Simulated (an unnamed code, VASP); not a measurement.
**AlN: VASP beside the unnamed code**

```
Al N
1.0
     0.00000    2.18473    2.18473
     2.18473    0.00000    2.18473
     2.18473    2.18473    0.00000
Al N
1 1
Direct
  0.00000 0.00000 0.00000
  0.25000 0.25000 0.25000
```

Alike in both runs: task single point; functional r2SCAN; k mesh 10 × 10 × 10; occupations gaussian, width 0.02 eV; no spin polarisation.

|  | VASP | unnamed code |
| --- | --- | --- |
| version | VASP 6.6.1 | unnamed code |
| potentials or method | VASP PAW PBE potentials, release 64 (Al, N) | scalar-relativistic, plane waves, PAW |
| plane-wave cutoff (eV) | 660 | 500 |
| valence electrons in the cell | 8 | 8 |

```tsv
	VASP	unnamed code	unnamed code less VASP
gap on the k mesh at the Fermi level (eV)	3.93	3.93	0.000
least direct gap on the mesh (eV)	4.88	4.84	-0.047
pressure (GPa)	-0.3	0.0	+0.32
```

VASP's potentials were made for PBE, not for r2SCAN.

Run times:

- unnamed code: 1.3 s of wall time on 4 threads of an Arm Neoverse V1, started by `dft run input.yaml --threads 4 --pin off --max-ram 10240MiB --backend cpu --events-out ev --progress --plain --runs-dir out`.

Each time is that of a single run on a host shared with other jobs, which can slow it. A run may also have computed things that aren't shown. The unnamed code was a development build.
